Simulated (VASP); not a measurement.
# Ta2N (P-31m) in VASP: a series of runs

Runs on Ta2N. Level: LDA. Tasks: single point, relaxation of shape and atoms at fixed volume.

Program: VASP 6.6.1. These are calculated values, not measurements. Logs are shortened: lines on timing, memory, paths and dates and some standing lists are left out, and cuts for length are marked.

### Step 1. The cell of the first run

Symmetry: P-31m, No. 162, trigonal system. The conventional cell has a = 5.386 Å, b = 5.386 Å, c = 5.017 Å, α = 90.00°, β = 90.00°, γ = 120.00°. Ta (site symmetry m) has 3 N at 2.18 to 2.20 Å within 2.9 Å. Within 2.9 Å of N (site symmetry 32) lie 6 Ta at 2.20 Å. N (site symmetry -3m) has 6 Ta at 2.18 Å within 2.9 Å.

### Step 2. Single point, LDA (14.00 Å³/atom)

File INCAR:

```
  ALGO = Normal
  EDIFF = 1E-7
  ENCUT = 520
  ISIF = 2
  ISMEAR = 0
  LASPH = T
  LCHARG = F
  LREAL = F
  LWAVE = F
  NBANDS = 50
  NELM = 60
  PREC = Accurate
  SIGMA = 0.1
```

File KPOINTS:

```
k-points
0
Gamma
  9 9 8
```

File POSCAR:

```
Ta2N
1.0
    5.3861833827      0.0000000029      0.0000000000
   -2.6930916939      4.6645716374      0.0000000000
    0.0000000000      0.0000000000      5.0165616717
Ta N
6 3
Direct
    0.6680003591      0.6680003591      0.7510649716
    0.0000000000      0.3319996409      0.7510649716
    0.3319996409      0.0000000000      0.7510649716
    0.3319996409      0.3319996409      0.2489350284
    0.0000000000      0.6680003591      0.2489350284
    0.6680003591      0.0000000000      0.2489350284
    0.6666666667      0.3333333333      0.5000000000
    0.3333333333      0.6666666667      0.5000000000
    0.0000000000      0.0000000000      0.0000000000
```

Potentials or basis: VASP PAW LDA potentials, release 64 (Ta_pv, N).

Started as:

```console
cat potpaw_LDA.64/Ta_pv/POTCAR potpaw_LDA.64/N/POTCAR > POTCAR
mpirun -np 1 vasp_std > vasp.out
```

OUTCAR:

```text
EDIFF = 1E-7
   ENCUT = 520
   ISIF = 2
   ISMEAR = 0
   LASPH = T
   LREAL = F
   NELM = 60
   PREC = Accurate

 ion  position               nearest neighbor table
   1  0.668  0.668  0.751-   9 2.18   8 2.20   7 2.20   5 3.07   6 3.07   4 3.08   5 3.09   6 3.09
                             3 3.10   2 3.10   4 3.10   2 3.12   3 3.12   3 3.12   2 3.12
   2  0.000  0.332  0.751-   9 2.18   7 2.20   8 2.20   6 3.07   4 3.07   5 3.08   6 3.09   4 3.09
                             1 3.10   3 3.10   5 3.10   1 3.12   3 3.12   3 3.12   1 3.12
   3  0.332  0.000  0.751-   9 2.18   8 2.20   7 2.20   5 3.07   4 3.07   6 3.08   5 3.09   4 3.09
                             1 3.10   2 3.10   6 3.10   2 3.12   1 3.12   2 3.12   1 3.12
   4  0.332  0.332  0.249-   9 2.18   7 2.20   8 2.20   2 3.07   3 3.07   1 3.08   2 3.09   3 3.09
                             6 3.10   5 3.10   1 3.10   5 3.12   6 3.12   6 3.12   5 3.12
   5  0.000  0.668  0.249-   9 2.18   8 2.20   7 2.20   3 3.07   1 3.07   2 3.08   3 3.09   1 3.09
                             4 3.10   6 3.10   2 3.10   4 3.12   6 3.12   6 3.12   4 3.12
   6  0.668  0.000  0.249-   9 2.18   7 2.20   8 2.20   2 3.07   1 3.07   3 3.08   2 3.09   1 3.09
                             4 3.10   5 3.10   3 3.10   5 3.12   4 3.12   5 3.12   4 3.12
   7  0.667  0.333  0.500-   2 2.20   6 2.20   3 2.20   5 2.20   4 2.20   1 2.20
   8  0.333  0.667  0.500-   5 2.20   3 2.20   6 2.20   2 2.20   1 2.20   4 2.20
   9  0.000  0.000  0.000-   1 2.18   4 2.18   3 2.18   6 2.18   5 2.18   2 2.18

  LATTYP: Found a hexagonal cell.
 ALAT       =     5.3861833827
 C/A-ratio  =     0.9313759513

  Lattice vectors:

 A1 = (   5.3861833827,   0.0000000029,   0.0000000000)
 A2 = (  -2.6930916939,   4.6645716374,   0.0000000000)
 A3 = (   0.0000000000,   0.0000000000,   5.0165616717)

Analysis of symmetry for initial positions (statically):
=====================================================================
 Subroutine PRICEL returns:
 Original cell was already a primitive cell.

 Routine SETGRP: Setting up the symmetry group for a
 hexagonal supercell.

 Subroutine GETGRP returns: Found 12 space group operations
 (whereof 12 operations were pure point group operations)
 out of a pool of 24 trial point group operations.

The static configuration has the point symmetry D_3d.

Analysis of symmetry for dynamics (positions and initial velocities):
=====================================================================
 Subroutine PRICEL returns:
 Original cell was already a primitive cell.

 Routine SETGRP: Setting up the symmetry group for a
 hexagonal supercell.

 Subroutine GETGRP returns: Found 12 space group operations
 (whereof 12 operations were pure point group operations)
 out of a pool of 24 trial point group operations.

The dynamic configuration has the point symmetry D_3d.

 Subroutine INISYM returns: Found 12 space group operations
 (whereof 12 operations are pure point group operations),
 and found     1 'primitive' translations

----------------------------------------------------------------------------------------

                                     Primitive cell

  volume of cell :     126.0373

  direct lattice vectors                    reciprocal lattice vectors
     5.386183383  0.000000003  0.000000000     0.185660221  0.107190979  0.000000000
    -2.693091694  4.664571637  0.000000000    -0.000000000  0.214381958  0.000000000
     0.000000000  0.000000000  5.016561672     0.000000000  0.000000000  0.199339720

  length of vectors
     5.386183383  5.386183383  5.016561672     0.214381958  0.214381958  0.199339720

  position of ions in fractional coordinates (direct lattice)
     0.668000359  0.668000359  0.751064972
     0.000000000  0.331999641  0.751064972
     0.331999641  0.000000000  0.751064972
     0.331999641  0.331999641  0.248935028
     0.000000000  0.668000359  0.248935028
     0.668000359  0.000000000  0.248935028
     0.666666667  0.333333333  0.500000000
     0.333333333  0.666666667  0.500000000
     0.000000000  0.000000000  0.000000000

  ion indices of the primitive-cell ions
   primitive index   ion index
                 1           1
                 2           2
                 3           3
                 4           4
                 5           5
                 6           6
                 7           7
                 8           8
                 9           9

----------------------------------------------------------------------------------------

 KPOINTS: k-points

Automatic generation of k-mesh.
 Grid dimensions read from file:
 generate k-points for:    9    9    8

 Generating k-lattice:

  Cartesian coordinates                     Fractional coordinates (reciprocal lattice)
     0.020628913  0.011910109  0.000000000     0.111111111  0.000000000  0.000000000
    -0.000000000  0.023820218  0.000000000     0.000000000  0.111111111  0.000000000
     0.000000000  0.000000000  0.024917465     0.000000000  0.000000000  0.125000000

  Length of vectors
     0.023820218  0.023820218  0.024917465

  Shift w.r.t. Gamma in fractional coordinates (k-lattice)
     0.000000000  0.000000000  0.000000000

 Subroutine IBZKPT returns following result:
 ===========================================

 Found     81 irreducible k-points:

 Following reciprocal coordinates:
            Coordinates               Weight
  0.000000  0.000000  0.000000      1.000000
  0.111111  0.000000  0.000000      6.000000
  0.222222  0.000000  0.000000      6.000000
  0.333333  0.000000  0.000000      6.000000
  0.444444  0.000000  0.000000      6.000000
  0.111111  0.111111  0.000000      6.000000
[... 16 lines left out ...]
 -0.111111  0.444444  0.125000     12.000000
  0.444444  0.111111  0.125000      6.000000
 [... further k-points ...]
   k-points           NKPTS =     81   k-points in BZ     NKDIM =     81   number of bands    NBANDS=     50
   number of dos      NEDOS =    301   number of ions     NIONS =      9
   total plane-waves  NPLWV =  64000
   dimension x,y,z NGX =    40 NGY =   40 NGZ =   40
   dimension x,y,z NGXF=    80 NGYF=   80 NGZF=   80
   ions per type =               6   3
   NGX,Y,Z   is equivalent  to a cutoff of  12.35, 12.35, 13.26 a.u.
   NGXF,Y,Z  is equivalent  to a cutoff of  24.69, 24.69, 26.51 a.u.
 SYSTEM =  unknown system
   PREC   = accura    normal or accurate (medium, high low for compatibility)
   ISTART =      0    job   : 0-new  1-cont  2-samecut
   ICHARG =      2    charge: 1-file 2-atom 10-const
   ISPIN  =      1    spin polarized calculation?
   LNONCOLLINEAR =      F non collinear calculations
   LSORBIT =      F    spin-orbit coupling
   LASPH  =      T    aspherical Exc in radial PAW
   ENCUT  =  520.0 eV  38.22 Ry    6.18 a.u.  10.01 10.01  9.33*2*pi/ulx,y,z
   NELM   =     60;   NELMIN=  2; NELMDL= -5     # of ELM steps
   EDIFF  = 0.1E-06   stopping-criterion for ELM
   LREAL  =      F    real-space projection
   EDIFFG = 0.1E-05   stopping-criterion for IOM
   NSW    =      0    number of steps for IOM
   IBRION =     -1    ionic relax: 0-MD 1-quasi-New 2-CG
   NFREE  =      0    steps in history (QN), initial steepest desc. (CG)
   ISIF   =      2    stress and relaxation
   ISYM   =      2    0-nonsym 1-usesym 2-fastsym
   POTIM  = 0.5000    time-step for ionic-motion
   TEBEG  =    0.0;   TEEND  =   0.0 temperature during run
   PSTRESS=    0.0 pullay stress
   NELECT =      81.0000    total number of electrons
   NUPDOWN=      -1.0000    fix difference up-down
   EMIN   =  10.00;   EMAX   =-10.00  energy-range for DOS
   EFERMI =   0.00;   METHOD = LEGACY
   ISMEAR =     0;   SIGMA  =   0.10  broadening in eV -4-tet -1-fermi 0-gaus
   EFERMI_NEDOS =   21; number of points for ismear=-14 and -15
   IALGO  =     38    algorithm
   IMIX   =      4    mixing-type and parameters
     AMIX     =   0.40;   BMIX     =  1.00
     AMIX_MAG =   1.60;   BMIX_MAG =  1.00
  volume/ion in A,a.u.               =      14.00        94.50
  Fermi-wavevector in a.u.,A,eV,Ry     =   1.412766  2.669740 27.155963  1.995907
  Thomas-Fermi vector in A             =   2.534481
   LORBIT       =      0    0 simple, 1 ext, 2 COOP (PROOUT), +10 PAW based schemes
   GGA     = CA    functional components
   LHFCALC =     F    Hartree Fock is set to
   AEXX    =    0.0000 exact exchange contribution
   IVDW    =     0    specifies the selected vdW correction
   LEPSILON=     F    determine dielectric tensor
   LRPA    =     F    only Hartree local field effects (RPA)
 non-spin polarized calculation
 Gauss-broadening in eV      SIGMA  =   0.10
  energy-cutoff  :      520.00
  volume of cell :      126.04
 maximum number of plane-waves:      3423
   NGX = 21   NGY = 21   NGZ = 19

 number of electron      80.9999993 magnetization

 Free energy of the ion-electron system (eV)
  ---------------------------------------------------
  ext. energy  EPLUGINS =         0.00000000
  ---------------------------------------------------
  free energy    TOTEN  =      -113.38373420 eV

  energy without entropy =     -113.37007851  energy(sigma->0) =     -113.37690635

 E-fermi :   6.8844     XC(G=0): -12.8973

 val. band max:        6.8795861669   @ k =   0.3333   0.0000   0.0000
 cond. band min:       6.8857480540   @ k =   0.1111   0.0000   0.0000
 fundamental gap:      0.0061618872
 Fermi energy:         6.8843830750

 k-point     1 :       0.0000    0.0000    0.0000
  band No.  band energies     occupation
      1     -28.6470      2.00000
      2     -28.3060      2.00000
      3     -28.1790      2.00000
      4     -28.1790      2.00000
      5     -28.1785      2.00000
      6     -28.1785      2.00000
[... 42 lines left out ...]
     49       9.6291      0.00000
     50      10.1365      0.00000

 k-point     2 :       0.1111    0.0000    0.0000
  band No.  band energies     occupation
      1     -28.6370      2.00000
      2     -28.3212      2.00000
      3     -28.2182      2.00000
      4     -28.2043      2.00000
      5     -28.1777      2.00000
      6     -28.1447      2.00000
[... 42 lines left out ...]
     49       9.6792      0.00000
     50       9.7433      0.00000

 k-point     3 :       0.2222    0.0000    0.0000
  band No.  band energies     occupation
      1     -28.6080      2.00000
      2     -28.3496      2.00000
      3     -28.2485      2.00000
      4     -28.2164      2.00000
      5     -28.2077      2.00000
      6     -28.1168      2.00000
[... 42 lines left out ...]
     49       9.3588      0.00000
     50       9.9370      0.00000

 k-point     4 :       0.3333    0.0000    0.0000
  band No.  band energies     occupation
      1     -28.5663      2.00000
      2     -28.3737      2.00000
      3     -28.2544      2.00000
      4     -28.2360      2.00000
      5     -28.2196      2.00000
      6     -28.1190      2.00000
[... 999 lines left out ...]
 k-point    23 :      -0.1111    0.4444    0.1250
  band No.  band energies     occupation
      1     -28.5289      2.00000
      2     -28.4163      2.00000
      3     -28.2830      2.00000
      4     -28.2251      2.00000
      5     -28.2025      2.00000
      6     -28.1169      2.00000
[... 42 lines left out ...]
     49       9.6510      0.00000
     50      10.0201      0.00000

 k-point    24 :       0.4444    0.1111    0.1250
  band No.  band energies     occupation
      1     -28.5307      2.00000
      2     -28.3604      2.00000
      3     -28.2921      2.00000
      4     -28.2416      2.00000
      5     -28.2119      2.00000
      6     -28.1230      2.00000
[... 42 lines left out ...]
     49       9.6885      0.00000
     50       9.9459      0.00000

 [... further k-points ...]
[... 5 lines left out ...]
  --------------------------------------------------------------------------------------
  -------------------------------------------------------------------------------------
  Total      -17.0315916    -17.0315916    -16.9934380      0.0000000      0.0000000     -0.0000000
  in kB     -216.5044160   -216.5044160   -216.0194096      0.0000000      0.0000000     -0.0000000
  external PRESSURE =    -216.3427472 kB  Pullay stress =       0.0000000 kB

 VOLUME and BASIS-vectors are now :
 -----------------------------------------------------------------------------
  energy-cutoff  :      520.00
  volume of cell :      126.04
      direct lattice vectors                 reciprocal lattice vectors
     5.386183383  0.000000003  0.000000000     0.185660221  0.107190979  0.000000000
    -2.693091694  4.664571637  0.000000000    -0.000000000  0.214381958  0.000000000
     0.000000000  0.000000000  5.016561672     0.000000000  0.000000000  0.199339720

 POSITION                                       TOTAL-FORCE (eV/Angst)
 -----------------------------------------------------------------------------------
      1.79899      3.11594      3.76776        -0.003242     -0.005615      0.009719
     -0.89411      1.54864      3.76776        -0.003242      0.005615      0.009719
      1.78821      0.00000      3.76776         0.006484      0.000000      0.009719
      0.89411      1.54864      1.24880         0.003242      0.005615     -0.009719
     -1.79899      3.11594      1.24880         0.003242     -0.005615     -0.009719
      3.59797      0.00000      1.24880        -0.006484     -0.000000     -0.009719
      2.69309      1.55486      2.50828         0.000000     -0.000000      0.000000
     -0.00000      3.10971      2.50828        -0.000000      0.000000      0.000000
      0.00000      0.00000      0.00000         0.000000      0.000000      0.000000
 -----------------------------------------------------------------------------------
    total drift:                                0.000000     -0.000000      0.000000

  FREE ENERGIE OF THE ION-ELECTRON SYSTEM (eV)
  ---------------------------------------------------
  free  energy   TOTEN  =      -113.3837341963 eV

  energy  without entropy=     -113.3700785132  energy(sigma->0) =     -113.37690635
```

It took 8 min on 1 thread of Intel Xeon 8481C, shared host; peak memory 0.46 GiB.

Results:

```
Free energy            : -113.3837 eV
Pressure               : -21.6 GPa
Largest force          : 0.012 eV/Å
Band gap on the k mesh : zero (an odd number of electrons rules out a gap without spin polarisation)
```

Forces on the atoms (eV/Å):
```
Ta  -0.003 -0.006  0.010
Ta  -0.003  0.006  0.010
Ta   0.006  0.000  0.010
Ta   0.003  0.006 -0.010
Ta   0.003 -0.006 -0.010
Ta  -0.006  0.000 -0.010
N    0.000  0.000  0.000
N    0.000  0.000  0.000
N    0.000  0.000  0.000
```

Levels at points of the mesh, in eV from the Fermi level:
```csv
k point,band 38,band 39,band 40,band 41,band 42,band 43,band 44,band 45
"(0.00, 0.00, 0.00)",-0.76,-0.42,-0.42,-0.31,-0.12,-0.12,0.62,0.62
"(0.00, 0.00, 0.50)",-1.65,-1.31,-1.31,-0.93,0.52,0.52,0.74,1.92
```

Caveat: the cell stands under tension; spin-orbit coupling is left out, which moves the levels of the heavy elements.

(Continued in part 2 of 2.)

The gap in the log of VASP goes by the Fermi energy; the results here count the filled bands.